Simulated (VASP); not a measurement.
# SnTe (Fm-3m) in VASP: a series of runs

SnTe is run at these levels: PBE; tasks: relaxation of cell and atoms, single point.

Program: VASP 6.6.1. These are calculated values, not measurements. Logs are shortened: lines on timing, memory, paths and dates and some standing lists are left out, and cuts for length are marked.

## (1) The cell of the first run

It takes space group Fm-3m (No. 225, cubic). The conventional cell has a = 6.302 Å, b = 6.302 Å, c = 6.302 Å, α = 90.00°, β = 90.00°, γ = 90.00°. Sn (site symmetry m-3m) has 6 Te at 3.15 Å within 4.1 Å. Te (site symmetry m-3m) has 6 Sn at 3.15 Å within 4.1 Å.

## (2) Relaxation of cell and atoms, PBE, target pressure 5 GPa, at which the enthalpy is minimised

INCAR reads:

```
SYSTEM = SnTe
ALGO = Normal
EDIFF = 1E-7
EDIFFG = -0.01
ENCUT = 500
GGA = PE
GGA_COMPAT = .FALSE.
IBRION = 2
ISIF = 3
ISMEAR = 0
LASPH = .TRUE.
LCHARG = .FALSE.
LREAL = .FALSE.
LWAVE = .FALSE.
NELM = 120
NELMIN = 4
NSW = 80
PREC = Accurate
PSTRESS = 50.0
SIGMA = 0.01
```

KPOINTS reads:

```
k-points
0
G
  6 6 6
  0 0 0
```

POSCAR reads:

```
SnTe
1.0
    0.0000000000      3.1508500000      3.1508500000
    3.1508500000      0.0000000000      3.1508500000
    3.1508500000      3.1508500000      0.0000000000
Sn Te
1 1
Direct
    0.0000000000      0.0000000000      0.0000000000
    0.5000000000      0.5000000000      0.5000000000
```

Potentials or basis: VASP PAW PBE potentials, release 64 (Sn_d, Te).

Started as:

```bash
$ cat potpaw_PBE.64/Sn_d/POTCAR potpaw_PBE.64/Te/POTCAR > POTCAR
$ mpirun -np 1 vasp_std > vasp.out
```

OUTCAR:

```text
SYSTEM = SnTe
   EDIFF = 1E-7
   EDIFFG = -0.01
   ENCUT = 500
   GGA = PE
   IBRION = 2
   ISIF = 3
   ISMEAR = 0
   LASPH = .TRUE.
   LREAL = .FALSE.
   NELM = 120
   NELMIN = 4
   NSW = 80
   PREC = Accurate
   PSTRESS = 50.0

 ion  position               nearest neighbor table
   1  0.000  0.000  0.000-   2 3.15   2 3.15   2 3.15   2 3.15   2 3.15   2 3.15
   2  0.500  0.500  0.500-   1 3.15   1 3.15   1 3.15   1 3.15   1 3.15   1 3.15

  LATTYP: Found a face centered cubic cell.
 ALAT       =     6.3017000000

  Lattice vectors:

 A1 = (   0.0000000000,   3.1508500000,   3.1508500000)
 A2 = (   3.1508500000,   0.0000000000,   3.1508500000)
 A3 = (   3.1508500000,   3.1508500000,   0.0000000000)

Analysis of symmetry for initial positions (statically):
=====================================================================
 Subroutine PRICEL returns:
 Original cell was already a primitive cell.

 Routine SETGRP: Setting up the symmetry group for a
 face centered cubic supercell.

 Subroutine GETGRP returns: Found 48 space group operations
 (whereof 48 operations were pure point group operations)
 out of a pool of 48 trial point group operations.

The static configuration has the point symmetry O_h .

Analysis of symmetry for dynamics (positions and initial velocities):
=====================================================================
 Subroutine PRICEL returns:
 Original cell was already a primitive cell.

 Routine SETGRP: Setting up the symmetry group for a
 face centered cubic supercell.

 Subroutine GETGRP returns: Found 48 space group operations
 (whereof 48 operations were pure point group operations)
 out of a pool of 48 trial point group operations.

The dynamic configuration has the point symmetry O_h .

 Subroutine INISYM returns: Found 48 space group operations
 (whereof 48 operations are pure point group operations),
 and found     1 'primitive' translations

----------------------------------------------------------------------------------------

                                     Primitive cell

  volume of cell :      62.5624

  direct lattice vectors                    reciprocal lattice vectors
     0.000000000  3.150850000  3.150850000    -0.158687338  0.158687338  0.158687338
     3.150850000  0.000000000  3.150850000     0.158687338 -0.158687338  0.158687338
     3.150850000  3.150850000  0.000000000     0.158687338  0.158687338 -0.158687338

  length of vectors
     4.455974803  4.455974803  4.455974803     0.274854533  0.274854533  0.274854533

  position of ions in fractional coordinates (direct lattice)
     0.000000000  0.000000000  0.000000000
     0.500000000  0.500000000  0.500000000

  ion indices of the primitive-cell ions
   primitive index   ion index
                 1           1
                 2           2

----------------------------------------------------------------------------------------

 KPOINTS: k-points

Automatic generation of k-mesh.
 Grid dimensions read from file:
 generate k-points for:    6    6    6

 Generating k-lattice:

  Cartesian coordinates                     Fractional coordinates (reciprocal lattice)
    -0.026447890  0.026447890  0.026447890     0.166666667  0.000000000  0.000000000
     0.026447890 -0.026447890  0.026447890     0.000000000  0.166666667  0.000000000
     0.026447890  0.026447890 -0.026447890     0.000000000  0.000000000  0.166666667

  Length of vectors
     0.045809089  0.045809089  0.045809089

  Shift w.r.t. Gamma in fractional coordinates (k-lattice)
     0.000000000  0.000000000  0.000000000

 Subroutine IBZKPT returns following result:
 ===========================================

 Found     16 irreducible k-points:

 Following reciprocal coordinates:
            Coordinates               Weight
  0.000000  0.000000  0.000000      1.000000
  0.166667  0.000000  0.000000      8.000000
  0.333333  0.000000  0.000000      8.000000
  0.500000  0.000000  0.000000      4.000000
  0.166667  0.166667  0.000000      6.000000
  0.333333  0.166667  0.000000     24.000000
[... 8 lines left out ...]
 -0.333333  0.333333  0.166667     24.000000
 -0.333333  0.500000  0.166667     12.000000
   k-points           NKPTS =     16   k-points in BZ     NKDIM =     16   number of bands    NBANDS=     14
   number of dos      NEDOS =    301   number of ions     NIONS =      2
   total plane-waves  NPLWV =  32768
   dimension x,y,z NGX =    32 NGY =   32 NGZ =   32
   dimension x,y,z NGXF=    64 NGYF=   64 NGZF=   64
   ions per type =               1   1
   NGX,Y,Z   is equivalent  to a cutoff of  11.94, 11.94, 11.94 a.u.
   NGXF,Y,Z  is equivalent  to a cutoff of  23.88, 23.88, 23.88 a.u.
 SYSTEM =  SnTe
   PREC   = accura    normal or accurate (medium, high low for compatibility)
   ISTART =      0    job   : 0-new  1-cont  2-samecut
   ICHARG =      2    charge: 1-file 2-atom 10-const
   ISPIN  =      1    spin polarized calculation?
   LNONCOLLINEAR =      F non collinear calculations
   LSORBIT =      F    spin-orbit coupling
   LASPH  =      T    aspherical Exc in radial PAW
   ENCUT  =  500.0 eV  36.75 Ry    6.06 a.u.   8.12  8.12  8.12*2*pi/ulx,y,z
   NELM   =    120;   NELMIN=  4; NELMDL= -5     # of ELM steps
   EDIFF  = 0.1E-06   stopping-criterion for ELM
   LREAL  =      F    real-space projection
   EDIFFG = -.1E-01   stopping-criterion for IOM
   NSW    =     80    number of steps for IOM
   IBRION =      2    ionic relax: 0-MD 1-quasi-New 2-CG
   NFREE  =      1    steps in history (QN), initial steepest desc. (CG)
   ISIF   =      3    stress and relaxation
   ISYM   =      2    0-nonsym 1-usesym 2-fastsym
   POTIM  = 0.5000    time-step for ionic-motion
   TEBEG  =    0.0;   TEEND  =   0.0 temperature during run
   PSTRESS=   50.0 pullay stress
   NELECT =      20.0000    total number of electrons
   NUPDOWN=      -1.0000    fix difference up-down
   EMIN   =  10.00;   EMAX   =-10.00  energy-range for DOS
   EFERMI =   0.00;   METHOD = LEGACY
   ISMEAR =     0;   SIGMA  =   0.01  broadening in eV -4-tet -1-fermi 0-gaus
   EFERMI_NEDOS =   21; number of points for ismear=-14 and -15
   IALGO  =     38    algorithm
   IMIX   =      4    mixing-type and parameters
     AMIX     =   0.40;   BMIX     =  1.00
     AMIX_MAG =   1.60;   BMIX_MAG =  1.00
  volume/ion in A,a.u.               =      31.28       211.10
  Fermi-wavevector in a.u.,A,eV,Ry     =   1.119387  2.115336 17.048485  1.253028
  Thomas-Fermi vector in A             =   2.256026
   LORBIT       =      0    0 simple, 1 ext, 2 COOP (PROOUT), +10 PAW based schemes
   GGA     = PE    functional components
   LHFCALC =     F    Hartree Fock is set to
   AEXX    =    0.0000 exact exchange contribution
   IVDW    =     0    specifies the selected vdW correction
   LEPSILON=     F    determine dielectric tensor
   LRPA    =     F    only Hartree local field effects (RPA)
 conjugate gradient relaxation of ions
 non-spin polarized calculation
 Gauss-broadening in eV      SIGMA  =   0.01
  energy-cutoff  :      500.00
  volume of cell :       62.56
 maximum number of plane-waves:      1639
   NGX = 17   NGY = 17   NGZ = 17

--------------------------------------- Ionic step        1  -------------------------------------------

 number of electron      20.0000011 magnetization

 Free energy of the ion-electron system (eV)
  ---------------------------------------------------
  ext. energy  EPLUGINS =         0.00000000
  ---------------------------------------------------
  free energy    TOTEN  =        -7.54236858 eV

  energy without entropy =       -7.54236858  energy(sigma->0) =       -7.54236858

------------------------ aborting loop because EDIFF is reached ----------------------------------------

  FORCE on cell =-STRESS in cart. coord.  units (eV):
  Direction    XX          YY          ZZ          XY          YZ          ZX
  --------------------------------------------------------------------------------------
  -------------------------------------------------------------------------------------
  Total        0.8580460      0.8580460      0.8580460      0.0000000      0.0000000     -0.0000000
  in kB       21.9739421     21.9739421     21.9739421      0.0000000      0.0000000     -0.0000000
  external PRESSURE =     -28.0260579 kB  Pullay stress =      50.0000000 kB

 VOLUME and BASIS-vectors are now :
 -----------------------------------------------------------------------------
  energy-cutoff  :      500.00
  volume of cell :       62.56
      direct lattice vectors                 reciprocal lattice vectors
     0.000000000  3.150850000  3.150850000    -0.158687338  0.158687338  0.158687338
     3.150850000  0.000000000  3.150850000     0.158687338 -0.158687338  0.158687338
     3.150850000  3.150850000  0.000000000     0.158687338  0.158687338 -0.158687338
[... 46 lines left out ...]
  FREE ENERGIE OF THE ION-ELECTRON SYSTEM (eV)
  ---------------------------------------------------
  free  energy   TOTEN  =        -7.4068087497 eV

  energy  without entropy=       -7.4068087497  energy(sigma->0) =       -7.40680875

  enthalpy is  TOTEN    =        -5.6049638721 eV   P V=        1.8018448775

--------------------------------------- Ionic step        3  -------------------------------------------

 number of electron      20.0000002 magnetization

 Free energy of the ion-electron system (eV)
  ---------------------------------------------------
  ext. energy  EPLUGINS =         0.00000000
  ---------------------------------------------------
  free energy    TOTEN  =        -7.47694449 eV

  energy without entropy =       -7.47694449  energy(sigma->0) =       -7.47694449

 E-fermi :   7.6095     XC(G=0):  -9.7195

 val. band max:        7.5555360824   @ k =   0.5000   0.0000   0.0000
 cond. band min:       7.8035369617   @ k =   0.5000   0.0000   0.0000
 fundamental gap:      0.2480008793
 Fermi energy:         7.6095020575

 k-point     1 :       0.0000    0.0000    0.0000
  band No.  band energies     occupation
      1     -14.3696      2.00000
      2     -14.3696      2.00000
      3     -14.3603      2.00000
      4     -14.3603      2.00000
      5     -14.3603      2.00000
      6      -5.5980      2.00000
      7       3.0998      2.00000
      8       5.3001      2.00000
      9       5.3001      2.00000
     10       5.3001      2.00000
     11      11.0295      0.00000
     12      11.0295      0.00000
     13      11.0295      0.00000
     14      12.2369      0.00000

 k-point     2 :       0.1667    0.0000    0.0000
  band No.  band energies     occupation
      1     -14.3710      2.00000
      2     -14.3710      2.00000
      3     -14.3598      2.00000
      4     -14.3584      2.00000
      5     -14.3584      2.00000
      6      -5.3485      2.00000
      7       1.7744      2.00000
      8       5.3434      2.00000
      9       5.3434      2.00000
     10       6.2051      2.00000
[... 262 lines left out ...]
 POSITION                                       TOTAL-FORCE (eV/Angst)
 -----------------------------------------------------------------------------------
      0.00000      0.00000      0.00000         0.000000     -0.000000      0.000000
      3.10025      3.10025      3.10025         0.000000      0.000000     -0.000000
 -----------------------------------------------------------------------------------
    total drift:                                0.000000     -0.000000     -0.000000

  FREE ENERGIE OF THE ION-ELECTRON SYSTEM (eV)
  ---------------------------------------------------
  free  energy   TOTEN  =        -7.4769444881 eV

  energy  without entropy=       -7.4769444881  energy(sigma->0) =       -7.47694449

  enthalpy is  TOTEN    =        -5.6170829812 eV   P V=        1.8598615069

 reached required accuracy - stopping structural energy minimisation
```

Run time: 28 s. Hardware: 1 thread of Intel Xeon 8481C, shared host; peak memory 0.19 GiB.

What came out:

| Item | Value |
| --- | --- |
| Free energy | -7.4769 eV |
| Relaxed volume | 29.80 Å³/atom |
| Relaxed cell | a = 4.384 Å, b = 4.384 Å, c = 4.384 Å, α = 60.00°, β = 60.00°, γ = 60.00° |
| Space group after relaxing (to 0.1 Å) | Fm-3m (No. 225) |
| Energy change on relaxing (the run minimises the enthalpy) | +32.7 meV/atom |
| Ionic steps | 3 |
| Pressure after relaxing | 5.0 GPa |
| Band gap on the k mesh | 0.25 eV |

The path:
```
step  energy change (eV)  largest force (eV/Å)  pressure (GPa)  volume (Å³)
   1              0.0000                0.0000            2.20        62.56
   2              0.1356                0.0000            7.15        57.74
   3              0.0654                0.0000            5.03        59.60
```

Final structure:
```yaml
crystal:
  lattice:
    - [0.00000, 3.10025, 3.10025]
    - [3.10025, 0.00000, 3.10025]
    - [3.10025, 3.10025, 0.00000]
  atoms:
    - { symbol: Sn, position: [0.00000, 0.00000, 0.00000] }
    - { symbol: Te, position: [0.50000, 0.50000, 0.50000] }
```

Caveat: the cell is relaxed towards a set pressure, so the run minimises the enthalpy, not the energy; semilocal functionals underestimate gaps, and a narrow one can read as zero; spin-orbit coupling is left out, which moves the levels of the heavy elements.

[end of part 1 of 2]
